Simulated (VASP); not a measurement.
# Na27SeF26 (a cell with a defect) in VASP: electric field gradients with PBE

Aim: the electric field gradients of Na27SeF26 (a cell with a defect) with PBE.

Program: VASP 6.6.1. These are calculated values, not measurements. Logs are shortened: lines on timing, memory, paths and dates and some standing lists are left out, and cuts for length are marked.

### Step 1. The cell of the first run

The cell holds a defect, 54 atoms: a = 9.843 Å, b = 9.843 Å, c = 9.843 Å, α = 60.00°, β = 60.00°, γ = 60.00°.

### Step 2. Electric field gradients, PBE, collinear spin

Input file INCAR:

```
ALGO = Normal
EDIFF = 1E-8
ENCUT = 520
GGA = PE
ISIF = 2
ISMEAR = -1
ISPIN = 2
LASPH = T
LCHARG = F
LEFG = T
LORBIT = 11
LREAL = Auto
LUSENCCL = F
LWAVE = F
MAGMOM = 0 0 0 0 0 0 0 0 0 0 0 0 0 0 0 0 0 0 0 0 0 0 0 0 0 0 0 1 0 0 0 0 0 0 0 0 0 0 0 0 0 0 0 0 0 0 0 0 0 0 0 0 0 0
NBANDS = 226
NELM = 150
PREC = Accurate
SIGMA = 0.01
```

Input file KPOINTS:

```
k-points
0
Gamma
  3 3 3
```

Input file POSCAR:

```
Na27SeF26
1.0
    0.0000000000      6.9600000000      6.9600000000
    6.9600000000      0.0000000000      6.9600000000
    6.9600000000      6.9600000000      0.0000000000
Na Se F
27 1 26
Direct
    0.0000000000      0.0000000000      0.0000000000
    0.0000000000      0.0000000000      0.3333333333
    0.0000000000      0.0000000000      0.6666666667
    0.0000000000      0.3333333333      0.0000000000
    0.0000000000      0.3333333333      0.3333333333
    0.0000000000      0.3333333333      0.6666666667
    0.0000000000      0.6666666667      0.0000000000
    0.0000000000      0.6666666667      0.3333333333
    0.0000000000      0.6666666667      0.6666666667
    0.3333333333      0.0000000000      0.0000000000
    0.3333333333      0.0000000000      0.3333333333
    0.3333333333      0.0000000000      0.6666666667
    0.3333333333      0.3333333333      0.0000000000
    0.3333333333      0.3333333333      0.3333333333
    0.3333333333      0.3333333333      0.6666666667
    0.3333333333      0.6666666667      0.0000000000
    0.3333333333      0.6666666667      0.3333333333
    0.3333333333      0.6666666667      0.6666666667
    0.6666666667      0.0000000000      0.0000000000
    0.6666666667      0.0000000000      0.3333333333
    0.6666666667      0.0000000000      0.6666666667
    0.6666666667      0.3333333333      0.0000000000
    0.6666666667      0.3333333333      0.3333333333
    0.6666666667      0.3333333333      0.6666666667
    0.6666666667      0.6666666667      0.0000000000
    0.6666666667      0.6666666667      0.3333333333
    0.6666666667      0.6666666667      0.6666666667
    0.1666666667      0.1666666667      0.1666666667
    0.1666666667      0.1666666667      0.5000000000
    0.1666666667      0.1666666667      0.8333333333
    0.1666666667      0.5000000000      0.1666666667
    0.1666666667      0.5000000000      0.5000000000
    0.1666666667      0.5000000000      0.8333333333
    0.1666666667      0.8333333333      0.1666666667
    0.1666666667      0.8333333333      0.5000000000
    0.1666666667      0.8333333333      0.8333333333
    0.5000000000      0.1666666667      0.1666666667
    0.5000000000      0.1666666667      0.5000000000
    0.5000000000      0.1666666667      0.8333333333
    0.5000000000      0.5000000000      0.1666666667
    0.5000000000      0.5000000000      0.5000000000
    0.5000000000      0.5000000000      0.8333333333
    0.5000000000      0.8333333333      0.1666666667
    0.5000000000      0.8333333333      0.5000000000
    0.5000000000      0.8333333333      0.8333333333
    0.8333333333      0.1666666667      0.1666666667
    0.8333333333      0.1666666667      0.5000000000
    0.8333333333      0.1666666667      0.8333333333
    0.8333333333      0.5000000000      0.1666666667
    0.8333333333      0.5000000000      0.5000000000
    0.8333333333      0.5000000000      0.8333333333
    0.8333333333      0.8333333333      0.1666666667
    0.8333333333      0.8333333333      0.5000000000
    0.8333333333      0.8333333333      0.8333333333
```

Potentials or basis: VASP PAW PBE potentials, release 64 (Na_pv, Se, F).

Run with:

```bash
$ cat potpaw_PBE.64/Na_pv/POTCAR potpaw_PBE.64/Se/POTCAR potpaw_PBE.64/F/POTCAR > POTCAR
$ mpirun -np 1 vasp_std > vasp.out
```

OUTCAR:

```text
EDIFF = 1E-8
   ENCUT = 520
   GGA = PE
   ISIF = 2
   ISMEAR = -1
   ISPIN = 2
   LASPH = T
   LORBIT = 11
   LREAL = Auto
   NELM = 150
   PREC = Accurate

 ion  position               nearest neighbor table
   1  0.000  0.000  0.000-  30 2.32  34 2.32  36 2.32  46 2.32  48 2.32  52 2.32
   2  0.000  0.000  0.333-  34 2.32  46 2.32  35 2.32  28 2.32  47 2.32  53 2.32
   3  0.000  0.000  0.667-  36 2.32  48 2.32  29 2.32  47 2.32  35 2.32  54 2.32
   4  0.000  0.333  0.000-  30 2.32  46 2.32  33 2.32  28 2.32  49 2.32  51 2.32
   5  0.000  0.333  0.333-  28 2.32  47 2.32  49 2.32  29 2.32  31 2.32  50 2.32
   6  0.000  0.333  0.667-  29 2.32  30 2.32  48 2.32  51 2.32  50 2.32  32 2.32
[... 46 lines left out ...]
  53  0.833  0.833  0.500-  27 2.32  20 2.32   8 2.32   2 2.32  21 2.32   9 2.32
  54  0.833  0.833  0.833-   9 2.32  21 2.32  25 2.32  19 2.32   7 2.32   3 2.32

  LATTYP: Found a face centered cubic cell.
 ALAT       =    13.9200000000

  Lattice vectors:

 A1 = (   0.0000000000,   6.9600000000,   6.9600000000)
 A2 = (   6.9600000000,   0.0000000000,   6.9600000000)
 A3 = (   6.9600000000,   6.9600000000,   0.0000000000)

Analysis of symmetry for initial positions (statically):
=====================================================================
 Subroutine PRICEL returns:
 Original cell was already a primitive cell.

 Routine SETGRP: Setting up the symmetry group for a
 face centered cubic supercell.

 Subroutine GETGRP returns: Found 48 space group operations
 (whereof  6 operations were pure point group operations)
 out of a pool of 48 trial point group operations.

The static configuration has the point symmetry C_3v.
 The point group associated with its full space group is O_h .

Analysis of symmetry for dynamics (positions and initial velocities):
=====================================================================
 Subroutine PRICEL returns:
 Original cell was already a primitive cell.

 Routine SETGRP: Setting up the symmetry group for a
 face centered cubic supercell.

 Subroutine GETGRP returns: Found 48 space group operations
 (whereof  6 operations were pure point group operations)
 out of a pool of 48 trial point group operations.

The dynamic configuration has the point symmetry C_3v.
 The point group associated with its full space group is O_h .

Analysis of structural, dynamic, and magnetic symmetry:
[... 1898 lines left out ...]

 POSITION                                       TOTAL-FORCE (eV/Angst)
 -----------------------------------------------------------------------------------
      0.00000      0.00000      0.00000         0.007084      0.007084      0.007084
      2.32000      2.32000      0.00000        -0.000000      0.000000     -2.772699
      4.64000      4.64000      0.00000        -0.007084     -0.007084      0.007084
      2.32000      0.00000      2.32000        -0.000000     -2.772699     -0.000000
      4.64000      2.32000      2.32000         2.772699      0.000000     -0.000000
      6.96000      4.64000      2.32000         0.004454     -0.004454     -0.000000
[... 46 lines left out ...]
      9.28000      9.28000     11.60000        -0.000000      0.000000     -0.004685
     11.60000     11.60000     11.60000        -0.000448     -0.000448     -0.000448
 -----------------------------------------------------------------------------------
    total drift:                                0.000045      0.000045      0.000045

  FREE ENERGIE OF THE ION-ELECTRON SYSTEM (eV)
  ---------------------------------------------------
  free  energy   TOTEN  =      -223.3585790743 eV

  energy  without entropy=     -223.3468554124  energy(sigma->0) =     -223.35271724

 Electric field gradients (V/A^2)
---------------------------------------------------------------------
 ion       V_xx      V_yy      V_zz      V_xy      V_xz      V_yz
---------------------------------------------------------------------
   1      -0.000     0.000     0.000    -0.092    -0.092    -0.092
   2       5.014     5.014   -10.028     0.003     0.001     0.001
   3      -0.001    -0.001     0.002    -0.091     0.096     0.096
   4       5.014   -10.028     5.014     0.001     0.003     0.001
   5     -10.032     5.016     5.016     0.002     0.002     0.000
   6       0.008     0.009    -0.017     0.024     0.002     0.000
[... 46 lines left out ...]
  53       0.039     0.039    -0.079     0.000    -0.004    -0.004
  54      -0.000     0.000     0.000    -0.014    -0.014    -0.014
---------------------------------------------------------------------

 Electric field gradients after diagonalization (V/A^2)
 (convention: |V_zz| > |V_xx| > |V_yy|)
----------------------------------------------------------------------
 ion       V_xx      V_yy      V_zz     asymmetry (V_yy - V_xx)/ V_zz
----------------------------------------------------------------------
   1       0.092     0.092    -0.185       0.000
   2       5.017     5.011   -10.028       0.001
   3       0.098     0.090    -0.189       0.042
   4       5.017     5.011   -10.028       0.001
   5       5.016     5.016   -10.032       0.000
   6      -0.018    -0.015     0.033       0.083
[... 46 lines left out ...]
  53       0.040     0.039    -0.079       0.013
  54       0.014     0.014    -0.027       0.000
----------------------------------------------------------------------

           NMR quadrupolar parameters

 Cq : quadrupolar parameter    Cq=e*Q*V_zz/h
 eta: asymmetry parameters     (V_yy - V_xx)/ V_zz
 Q  : nuclear electric quadrupole moment in mb (millibarn)
----------------------------------------------------------------------
 ion       Cq(MHz)       eta       Q (mb)
----------------------------------------------------------------------
   1      -0.000       0.000       1.000
   2      -0.024       0.001       1.000
   3      -0.000       0.042       1.000
   4      -0.024       0.001       1.000
   5      -0.024       0.000       1.000
   6       0.000       0.083       1.000
[... 46 lines left out ...]
  53      -0.000       0.013       1.000
  54      -0.000       0.000       1.000
----------------------------------------------------------------------

 total charge

# of ion       s       p       d       tot
------------------------------------------
    1        0.050   5.994   0.000   6.044
    2        0.079   6.021   0.000   6.100
    3        0.050   5.994   0.000   6.044
    4        0.079   6.021   0.000   6.100
    5        0.079   6.021   0.000   6.100
    6        0.050   5.994   0.000   6.044
[... 46 lines left out ...]
   53        1.729   4.381   0.000   6.110
   54        1.728   4.381   0.000   6.110
--------------------------------------------------
tot         47.960 278.504   0.009 326.473

 magnetization (x)

# of ion       s       p       d       tot
------------------------------------------
    1       -0.000  -0.000   0.000  -0.000
    2        0.003   0.005   0.000   0.008
    3       -0.000  -0.000   0.000  -0.000
    4        0.003   0.005   0.000   0.008
    5        0.003   0.005   0.000   0.008
    6       -0.000   0.000   0.000   0.000
[... 46 lines left out ...]
   53        0.000   0.000   0.000   0.000
   54       -0.000   0.000   0.000   0.000
--------------------------------------------------
tot          0.031   0.664   0.000   0.695
```

It took 9.3 min on 1 × NVIDIA H100 80GB with 1 thread of AMD EPYC 7R13 (Zen 3), shared host; peak memory 2.4 GiB.

What came out:

```
Free energy                                           : -223.3586 eV
Pressure                                              : 5.3 GPa
Largest force                                         : 2.773 eV/Å
Band gap on the k mesh                                : zero (filled and empty bands overlap)
Net moment                                            : 1.00 μB per cell
Site moments                                          : Na -0.00, +0.01, +0.00 (each value once); Se +0.51; F +0.01, +0.00 (each value once) μB
Largest electric field gradient by atom               : Na -0.2, -10.0, +0.0, -0.0 (each value once); Se -0.0; F +2.2, -0.0, -0.1 (each value once) V/Å²
Valence electrons inside the program's atomic spheres : Na 6.04, 6.10 (each value once); Se 4.12; F 6.11
```

Forces in eV/Å, atoms in the order of the input:
```
Na   0.007  0.007  0.007
Na   0.000  0.000 -2.773
Na  -0.007 -0.007  0.007
Na   0.000 -2.773  0.000
Na   2.773  0.000  0.000
Na   0.004 -0.004  0.000
Na  -0.007  0.007 -0.007
Na   0.004  0.000 -0.004
Na   0.000 -0.004 -0.004
Na  -2.773  0.000  0.000
Na   0.000  2.773  0.000
Na  -0.004  0.004  0.000
Na   0.000  0.000  2.773
Na  -0.007 -0.007 -0.007
Na   0.007  0.007 -0.007
Na  -0.004  0.000  0.004
Na   0.007 -0.007  0.007
Na   0.000  0.004  0.004
Na   0.007 -0.007 -0.007
Na   0.000  0.004 -0.004
Na  -0.004  0.000 -0.004
Na   0.000 -0.004  0.004
Na  -0.007  0.007  0.007
Na   0.004  0.000  0.004
Na  -0.004 -0.004  0.000
Na   0.004  0.004  0.000
Na   0.000  0.000  0.000
Se   0.000  0.000  0.000
F    0.100  0.100  0.000
F   -0.100 -0.100  0.000
F    0.100  0.000  0.100
F    0.000  0.000  0.000
F    0.000 -0.100  0.100
F   -0.100  0.000 -0.100
F    0.000  0.100 -0.100
F    0.000  0.000  0.000
F    0.000  0.100  0.100
F    0.000  0.000  0.000
F   -0.100  0.000  0.100
F    0.000  0.000  0.000
F    0.000  0.000  0.000
F    0.000  0.000  0.005
F   -0.100  0.100  0.000
F    0.000  0.005  0.000
F   -0.005  0.000  0.000
F    0.000 -0.100 -0.100
F    0.100  0.000 -0.100
F    0.000  0.000  0.000
F    0.100 -0.100  0.000
F    0.005  0.000  0.000
F    0.000 -0.005  0.000
F    0.000  0.000  0.000
F    0.000  0.000 -0.005
F    0.000  0.000  0.000
```

Electric field gradients, principal values (V/Å²):
| atom | least | middle | greatest (by size) |
| --- | --- | --- | --- |
| 1 Na | 0.092 | 0.092 | -0.185 |
| 2 Na | 5.011 | 5.017 | -10.028 |
| 3 Na | 0.090 | 0.098 | -0.189 |
| 4 Na | 5.011 | 5.017 | -10.028 |
| 5 Na | 5.016 | 5.016 | -10.032 |
| 6 Na | -0.015 | -0.018 | 0.033 |
| 7 Na | 0.090 | 0.098 | -0.189 |
| 8 Na | -0.015 | -0.018 | 0.033 |
| 9 Na | -0.012 | -0.020 | 0.032 |
| 10 Na | 5.011 | 5.017 | -10.028 |
| 11 Na | 5.016 | 5.016 | -10.032 |
| 12 Na | -0.015 | -0.018 | 0.033 |
| 13 Na | 5.016 | 5.016 | -10.032 |
| 14 Na | 0.094 | 0.094 | -0.188 |
| 15 Na | 0.094 | 0.095 | -0.190 |
| 16 Na | -0.015 | -0.018 | 0.033 |
| 17 Na | 0.094 | 0.095 | -0.190 |
| 18 Na | -0.013 | -0.018 | 0.031 |
| 19 Na | 0.090 | 0.098 | -0.189 |
| 20 Na | -0.015 | -0.018 | 0.033 |
| 21 Na | -0.012 | -0.020 | 0.032 |
| 22 Na | -0.015 | -0.018 | 0.033 |
| 23 Na | 0.094 | 0.095 | -0.190 |
| 24 Na | -0.013 | -0.018 | 0.031 |
| 25 Na | -0.012 | -0.020 | 0.032 |
| 26 Na | -0.013 | -0.018 | 0.031 |
| 27 Na | -0.001 | -0.001 | 0.001 |
| 28 Se | 0.000 | 0.000 | 0.000 |
| 29 F | -0.965 | -1.226 | 2.191 |
| 30 F | -0.968 | -1.223 | 2.190 |
| 31 F | -0.965 | -1.226 | 2.191 |
| 32 F | 0.005 | 0.020 | -0.025 |
| 33 F | -0.969 | -1.229 | 2.198 |
| 34 F | -0.968 | -1.223 | 2.190 |
| 35 F | -0.969 | -1.229 | 2.198 |
| 36 F | 0.009 | 0.015 | -0.023 |
| 37 F | -0.965 | -1.226 | 2.191 |
| 38 F | 0.005 | 0.020 | -0.025 |
| 39 F | -0.969 | -1.229 | 2.198 |
| 40 F | 0.005 | 0.020 | -0.025 |
| 41 F | 0.019 | 0.019 | -0.037 |
| 42 F | 0.034 | 0.049 | -0.083 |
| 43 F | -0.969 | -1.229 | 2.198 |
| 44 F | 0.034 | 0.049 | -0.083 |
| 45 F | 0.039 | 0.040 | -0.079 |
| 46 F | -0.968 | -1.223 | 2.190 |
| 47 F | -0.969 | -1.229 | 2.198 |
| 48 F | 0.009 | 0.015 | -0.023 |
| 49 F | -0.969 | -1.229 | 2.198 |
| 50 F | 0.034 | 0.049 | -0.083 |
| 51 F | 0.039 | 0.040 | -0.079 |
| 52 F | 0.009 | 0.015 | -0.023 |
| 53 F | 0.039 | 0.040 | -0.079 |
| 54 F | 0.014 | 0.014 | -0.027 |

Caveat: without QUAD_EFG the Cq values of the log hold for a quadrupole moment of 1 mb, not for the nuclei.
